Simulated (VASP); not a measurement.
# MgAs2C (P1) in VASP: single point with PBEsol

Aim: the single point of MgAs2C with PBEsol.

All numbers are computed with VASP 6.6.1; they aren't measurements. Logs are shortened: lines on timing, memory, paths and dates and some standing lists are left out, and cuts for length are marked.

## Step 1: The cell of the first run

The typed cell holds 8 atoms: a = 5.969 Å, b = 3.039 Å, c = 8.243 Å, α = 79.00°, β = 90.22°, γ = 89.98°.

## Step 2: Single point, PBEsol

File INCAR:

```
PREC = Accurate
ENCUT = 520
EDIFF = 1E-6
ISMEAR = -1
SIGMA = 0.05
LREAL = False
LASPH = True
NELM = 60
ALGO = Normal
ISIF = 2
LWAVE = False
LCHARG = False
GGA = PS
NBANDS = 26
```

File KPOINTS:

```
Automatic mesh
0
Gamma
  4 6 2
```

File POSCAR:

```
MgAs2C
1.0
    5.9691352764     -0.0009912064     -0.0147249416
    0.0022610774      3.0245152345      0.2969572763
   -0.0114436980      0.7751186913      8.2066406864
Mg As C
2 4 2
Direct
    0.0027270475      0.2354141666      0.0241240385
    0.5030508312     -0.2392324210     -0.0345087349
    0.0021515869      0.5880385239      0.3406700721
    0.2275878414     -0.0856945596      0.6628620701
    0.5022491529      0.5794829942      0.3517345993
    0.7798725810     -0.0857984760      0.6630017454
    0.2467577712      0.4960207179      0.5035891547
    0.7593447740      0.4960440194      0.5036443923
```

Potentials or basis: VASP PAW PBE potentials, release 64 (Mg, As, C).

Started as:

```bash
$ cat potpaw_PBE.64/Mg/POTCAR potpaw_PBE.64/As/POTCAR potpaw_PBE.64/C/POTCAR > POTCAR
$ mpirun -np 1 vasp_std > vasp.out
```

OUTCAR:

```text
PREC = Accurate
   ENCUT = 520
   EDIFF = 1E-6
   ISMEAR = -1
   LREAL = False
   LASPH = True
   NELM = 60
   ISIF = 2
   GGA = PS

 ion  position               nearest neighbor table
   1  0.003  0.235  0.024-   3 2.95   3 3.00   2 3.37   2 3.38   2 3.39   2 3.39
   2  0.503  0.761  0.965-   4 2.94   6 2.96   5 3.13   1 3.37   1 3.38   1 3.39   1 3.39
   3  0.002  0.588  0.341-   7 1.96   8 1.96   1 2.95   1 3.00
   4  0.228  0.914  0.663-   7 1.99   7 2.00   6 2.67   2 2.94
   5  0.502  0.579  0.352-   7 1.96   8 1.96   2 3.13
   6  0.780  0.914  0.663-   8 1.99   8 2.00   4 2.67   2 2.96
   7  0.247  0.496  0.504-   5 1.96   3 1.96   4 1.99   4 2.00
   8  0.759  0.496  0.504-   5 1.96   3 1.96   6 1.99   6 2.00

  LATTYP: Found a triclinic cell.
 ALAT       =     8.2233244055
 B/A-ratio  =     0.3695657745
 C/A-ratio  =     0.7258808271
 COS(alpha) =     0.0003376997
 COS(beta)  =     0.0039938990
 COS(gamma) =     0.1782440373

  Lattice vectors:

 A1 = (   0.0137047754,   2.2493965432,  -7.9096834101)
 A2 = (   0.0022610774,   3.0245152345,   0.2969572763)
 A3 = (   5.9691352764,  -0.0009912064,  -0.0147249416)

Analysis of symmetry for initial positions (statically):
=====================================================================
 Subroutine PRICEL returns:
 Original cell was already a primitive cell.

 Routine SETGRP: Setting up the symmetry group for a
 triclinic supercell.

 Subroutine GETGRP returns: Found  1 space group operations
 (whereof  1 operations were pure point group operations)
 out of a pool of  2 trial point group operations.

The static configuration has the point symmetry C_1 .

Analysis of symmetry for dynamics (positions and initial velocities):
=====================================================================
 Subroutine PRICEL returns:
 Original cell was already a primitive cell.

 Routine SETGRP: Setting up the symmetry group for a
 triclinic supercell.

 Subroutine GETGRP returns: Found  1 space group operations
 (whereof  1 operations were pure point group operations)
 out of a pool of  2 trial point group operations.

The dynamic configuration has the point symmetry C_1 .

 Subroutine INISYM returns: Found  1 space group operations
 (whereof  1 operations are pure point group operations),
 and found     1 'primitive' translations

----------------------------------------------------------------------------------------

                                     Primitive cell

  volume of cell :     146.7861

  direct lattice vectors                    reciprocal lattice vectors
     5.969135276 -0.000991206 -0.014724942     0.167529040 -0.000149566  0.000247736
     0.002261077  3.024515234  0.296957276    -0.000022339  0.333726309 -0.031520541
    -0.011443698  0.775118691  8.206640686     0.000301401 -0.012076154  0.122993554

  length of vectors
     5.969153521  3.039059252  8.243172405     0.167529289  0.335211566  0.123585349

  position of ions in fractional coordinates (direct lattice)
     0.002727048  0.235414167  0.024124038
     0.503050831  0.760767579  0.965491265
     0.002151587  0.588038524  0.340670072
     0.227587841  0.914305440  0.662862070
     0.502249153  0.579482994  0.351734599
     0.779872581  0.914201524  0.663001745
     0.246757771  0.496020718  0.503589155
     0.759344774  0.496044019  0.503644392

  ion indices of the primitive-cell ions
   primitive index   ion index
                 1           1
                 2           2
                 3           3
                 4           4
                 5           5
                 6           6
                 7           7
                 8           8

----------------------------------------------------------------------------------------

 KPOINTS: Automatic mesh

Automatic generation of k-mesh.
 Grid dimensions read from file:
 generate k-points for:    4    6    2

 Generating k-lattice:

  Cartesian coordinates                     Fractional coordinates (reciprocal lattice)
     0.041882260 -0.000037391  0.000061934     0.250000000  0.000000000  0.000000000
    -0.000003723  0.055621051 -0.005253424    -0.000000000  0.166666667  0.000000000
     0.000150700 -0.006038077  0.061496777    -0.000000000  0.000000000  0.500000000

  Length of vectors
     0.041882322  0.055868594  0.061792675

  Shift w.r.t. Gamma in fractional coordinates (k-lattice)
     0.000000000  0.000000000  0.000000000

 Subroutine IBZKPT returns following result:
 ===========================================

 Found     28 irreducible k-points:

 Following reciprocal coordinates:
            Coordinates               Weight
  0.000000  0.000000  0.000000      1.000000
  0.250000 -0.000000  0.000000      2.000000
  0.500000 -0.000000  0.000000      1.000000
  0.000000  0.166667  0.000000      2.000000
  0.250000  0.166667  0.000000      2.000000
  0.500000  0.166667  0.000000      2.000000
[... 16 lines left out ...]
  0.250000  0.333333  0.500000      2.000000
  0.500000  0.333333  0.500000      2.000000
 [... further k-points ...]
   k-points           NKPTS =     28   k-points in BZ     NKDIM =     28   number of bands    NBANDS=     26
   number of dos      NEDOS =    301   number of ions     NIONS =      8
   total plane-waves  NPLWV =  73728
   dimension x,y,z NGX =    48 NGY =   24 NGZ =   64
   dimension x,y,z NGXF=    96 NGYF=   48 NGZF=  128
   ions per type =               2   4   2
   NGX,Y,Z   is equivalent  to a cutoff of  13.37, 13.13, 12.91 a.u.
   NGXF,Y,Z  is equivalent  to a cutoff of  26.74, 26.26, 25.81 a.u.
 SYSTEM =  unknown system
   PREC   = accura    normal or accurate (medium, high low for compatibility)
   ISTART =      0    job   : 0-new  1-cont  2-samecut
   ICHARG =      2    charge: 1-file 2-atom 10-const
   ISPIN  =      1    spin polarized calculation?
   LNONCOLLINEAR =      F non collinear calculations
   LSORBIT =      F    spin-orbit coupling
   LASPH  =      T    aspherical Exc in radial PAW
   ENCUT  =  520.0 eV  38.22 Ry    6.18 a.u.  11.10  5.65 15.33*2*pi/ulx,y,z
   NELM   =     60;   NELMIN=  2; NELMDL= -5     # of ELM steps
   EDIFF  = 0.1E-05   stopping-criterion for ELM
   LREAL  =      F    real-space projection
   EDIFFG = 0.1E-04   stopping-criterion for IOM
   NSW    =      0    number of steps for IOM
   IBRION =     -1    ionic relax: 0-MD 1-quasi-New 2-CG
   NFREE  =      0    steps in history (QN), initial steepest desc. (CG)
   ISIF   =      2    stress and relaxation
   ISYM   =      2    0-nonsym 1-usesym 2-fastsym
   POTIM  = 0.5000    time-step for ionic-motion
   TEBEG  =    0.0;   TEEND  =   0.0 temperature during run
   PSTRESS=    0.0 pullay stress
   NELECT =      32.0000    total number of electrons
   NUPDOWN=      -1.0000    fix difference up-down
   EMIN   =  10.00;   EMAX   =-10.00  energy-range for DOS
   EFERMI =   0.00;   METHOD = LEGACY
   ISMEAR =    -1;   SIGMA  =   0.05  broadening in eV -4-tet -1-fermi 0-gaus
   EFERMI_NEDOS =   21; number of points for ismear=-14 and -15
   IALGO  =     38    algorithm
   IMIX   =      4    mixing-type and parameters
     AMIX     =   0.40;   BMIX     =  1.00
     AMIX_MAG =   1.60;   BMIX_MAG =  1.00
  volume/ion in A,a.u.               =      18.35       123.82
  Fermi-wavevector in a.u.,A,eV,Ry     =   0.985288  1.861924 13.208433  0.970792
  Thomas-Fermi vector in A             =   2.116584
   LORBIT       =      0    0 simple, 1 ext, 2 COOP (PROOUT), +10 PAW based schemes
   GGA     = PS    functional components
   LHFCALC =     F    Hartree Fock is set to
   AEXX    =    0.0000 exact exchange contribution
   IVDW    =     0    specifies the selected vdW correction
   LEPSILON=     F    determine dielectric tensor
   LRPA    =     F    only Hartree local field effects (RPA)
 non-spin polarized calculation
  energy-cutoff  :      520.00
  volume of cell :      146.79
 maximum number of plane-waves:      3981
 NGX is ok and might be reduce to    48
   NGX = 23   NGY = 11   NGZ = 31

 number of electron      32.0000000 magnetization

 Free energy of the ion-electron system (eV)
  ---------------------------------------------------
  ext. energy  EPLUGINS =         0.00000000
  ---------------------------------------------------
  free energy    TOTEN  =       -39.39240047 eV

  energy without entropy =      -39.37887096  energy(sigma->0) =      -39.38563571

 E-fermi :   4.8492     XC(G=0):  -9.7436

 val. band max:        4.7995246045   @ k =   0.5000  -0.0000   0.5000
 cond. band min:       4.9265600138   @ k =   0.0000   0.1667   0.5000
 fundamental gap:      0.1270354092
 Fermi energy:         4.8492406286

 k-point     1 :       0.0000    0.0000    0.0000
  band No.  band energies     occupation
      1     -12.3047      2.00000
      2      -9.8627      2.00000
      3      -8.5280      2.00000
      4      -7.5015      2.00000
      5      -4.7951      2.00000
      6      -3.4600      2.00000
[... 18 lines left out ...]
     25       9.5875      0.00000
     26      10.7171      0.00000

 k-point     2 :       0.2500   -0.0000    0.0000
  band No.  band energies     occupation
      1     -12.1008      2.00000
      2     -10.4849      2.00000
      3      -8.3189      2.00000
      4      -7.3136      2.00000
      5      -4.5694      2.00000
      6      -3.2949      2.00000
[... 18 lines left out ...]
     25       9.6520      0.00000
     26      10.2877      0.00000

 k-point     3 :       0.5000   -0.0000    0.0000
  band No.  band energies     occupation
      1     -11.6785      2.00000
      2     -11.2013      2.00000
      3      -7.9998      2.00000
      4      -7.5198      2.00000
      5      -3.7380      2.00000
      6      -3.0771      2.00000
[... 18 lines left out ...]
     25      10.3624      0.00000
     26      10.4221      0.00000

 k-point     4 :       0.0000    0.1667    0.0000
  band No.  band energies     occupation
      1     -11.9496      2.00000
      2      -9.4905      2.00000
      3      -8.2395      2.00000
      4      -7.1949      2.00000
      5      -4.6330      2.00000
      6      -3.2736      2.00000
[... 18 lines left out ...]
     25       9.2314      0.00000
     26      10.3912      0.00000

 k-point     5 :       0.2500    0.1667    0.0000
  band No.  band energies     occupation
      1     -11.7447      2.00000
      2     -10.1255      2.00000
      3      -8.0308      2.00000
      4      -7.0052      2.00000
      5      -4.3851      2.00000
      6      -3.1166      2.00000
[... 18 lines left out ...]
     25       9.5996      0.00000
     26      10.2962      0.00000

 k-point     6 :       0.5000    0.1667    0.0000
  band No.  band energies     occupation
      1     -11.3148      2.00000
      2     -10.8545      2.00000
      3      -7.7162      2.00000
      4      -7.2165      2.00000
      5      -3.5625      2.00000
      6      -2.9124      2.00000
[... 427 lines left out ...]
 k-point    21 :      -0.2500    0.1667    0.5000
  band No.  band energies     occupation
      1     -11.7423      2.00000
      2     -10.1249      2.00000
      3      -8.0524      2.00000
      4      -7.0120      2.00000
      5      -4.3830      2.00000
      6      -2.9002      2.00000
[... 18 lines left out ...]
     25      10.0107      0.00000
     26      10.2513      0.00000

 k-point    22 :      -0.0000    0.3333    0.5000
  band No.  band energies     occupation
      1     -10.9822      2.00000
      2      -8.4260      2.00000
      3      -7.6749      2.00000
      4      -6.4330      2.00000
      5      -4.7180      2.00000
      6      -4.2185      2.00000
[... 18 lines left out ...]
     25       9.1224      0.00000
     26       9.8239      0.00000

 k-point    23 :       0.2500    0.3333    0.5000
  band No.  band energies     occupation
      1     -10.7723      2.00000
      2      -9.1306      2.00000
      3      -7.4731      2.00000
      4      -6.2720      2.00000
      5      -4.4473      2.00000
      6      -4.0348      2.00000
[... 18 lines left out ...]
     25       9.1761      0.00000
     26       9.5796      0.00000

 k-point    24 :       0.5000    0.3333    0.5000
  band No.  band energies     occupation
      1     -10.3069      2.00000
      2      -9.9185      2.00000
      3      -7.1819      2.00000
      4      -6.5498      2.00000
      5      -4.0821      2.00000
      6      -3.6139      2.00000
[... 18 lines left out ...]
     25       9.8374      0.00000
     26      10.1735      0.00000

 [... further k-points ...]
[... 5 lines left out ...]
  --------------------------------------------------------------------------------------
  -------------------------------------------------------------------------------------
  Total        0.4474557      0.3893592      0.5808660     -0.0019574     -0.0282556      0.0068687
  in kB        4.8840009      4.2498742      6.3401806     -0.0213650     -0.3084111      0.0749726
  external PRESSURE =       5.1580186 kB  Pullay stress =       0.0000000 kB

 VOLUME and BASIS-vectors are now :
 -----------------------------------------------------------------------------
  energy-cutoff  :      520.00
  volume of cell :      146.79
      direct lattice vectors                 reciprocal lattice vectors
     5.969135276 -0.000991206 -0.014724942     0.167529040 -0.000149566  0.000247736
     0.002261077  3.024515234  0.296957276    -0.000022339  0.333726309 -0.031520541
    -0.011443698  0.775118691  8.206640686     0.000301401 -0.012076154  0.122993554

 POSITION                                       TOTAL-FORCE (eV/Angst)
 -----------------------------------------------------------------------------------
      0.01653      0.73071      0.26785         0.000422      0.000913      0.001641
      2.99345      3.04882      8.14195        -0.000523     -0.000033     -0.000713
      0.01027      2.04259      2.97035         0.000962      0.015505     -0.142033
      1.35298      3.27890      5.70803         0.014346     -0.017155      0.118505
      2.99528      2.02479      3.05125         0.001114      0.011768     -0.129509
      4.64964      3.27815      5.70101        -0.012193     -0.015393      0.116987
      1.46829      1.89032      4.27644         0.003188      0.003150      0.017812
      4.52799      1.88992      4.26935        -0.007316      0.001244      0.017310
 -----------------------------------------------------------------------------------
    total drift:                                0.000115     -0.000189      0.000889

  FREE ENERGIE OF THE ION-ELECTRON SYSTEM (eV)
  ---------------------------------------------------
  free  energy   TOTEN  =       -39.3924004729 eV

  energy  without entropy=      -39.3788709571  energy(sigma->0) =      -39.38563571
```

Run time: 92 s. Hardware: 1 thread of Intel Xeon Platinum 8488C (Sapphire Rapids), shared host; peak memory 0.3 GiB.

Results:

* Free energy: -39.3924 eV
* Pressure: 0.5 GPa
* Largest force: 0.143 eV/Å
* Band gap on the k mesh: zero (bands 16 and 17 overlap by 1.40 eV)

Forces on the atoms (eV/Å):
```
Mg   0.000  0.001  0.002
Mg  -0.001  0.000 -0.001
As   0.001  0.016 -0.142
As   0.014 -0.017  0.119
As   0.001  0.012 -0.130
As  -0.012 -0.015  0.117
C    0.003  0.003  0.018
C   -0.007  0.001  0.017
```

Stress tensor (GPa, compression positive):
```
 0.49  0.00  0.01
 0.00  0.42 -0.03
 0.01 -0.03  0.63
```

Levels at points of the mesh, in eV from the Fermi level:
```
           k point  band 12  band 13  band 14  band 15  band 16  band 17  band 18  band 19  band 20  band 21
(0.00, 0.00, 0.00)    -3.43    -3.15    -2.57     0.10     0.84     1.27     1.81     2.23     2.35     2.91
(0.50, 0.00, 0.00)    -3.05    -2.36    -2.11    -2.06    -0.53     1.58     1.81     2.63     2.82     2.98
(0.00, 0.50, 0.00)    -3.68    -3.36    -2.83    -2.54    -0.96     0.09     0.85     1.84     2.17     2.72
(0.50, 0.50, 0.00)    -3.54    -3.46    -2.86    -1.61    -0.42    -0.22     0.44     0.62     1.47     2.01
(0.00, 0.00, 0.50)    -3.28    -2.57    -1.06    -0.98    -0.26     0.68     2.25     2.79     2.87     3.25
(0.50, 0.00, 0.50)    -3.05    -2.99    -1.90    -0.33    -0.05     1.62     2.24     2.65     2.93     3.00
(0.00, 0.50, 0.50)    -3.68    -3.40    -2.82    -2.54    -0.90     0.16     0.82     1.78     2.18     2.61
(0.50, 0.50, 0.50)    -3.54    -3.49    -2.88    -1.63    -0.40    -0.19     0.44     0.68     1.51     2.04
```

Caveat: the k points lie up to 0.39 Å⁻¹ apart, too coarse for converged energies and pressures of a metal; the PAW data sets were made with another functional, which shifts forces and pressure a little.
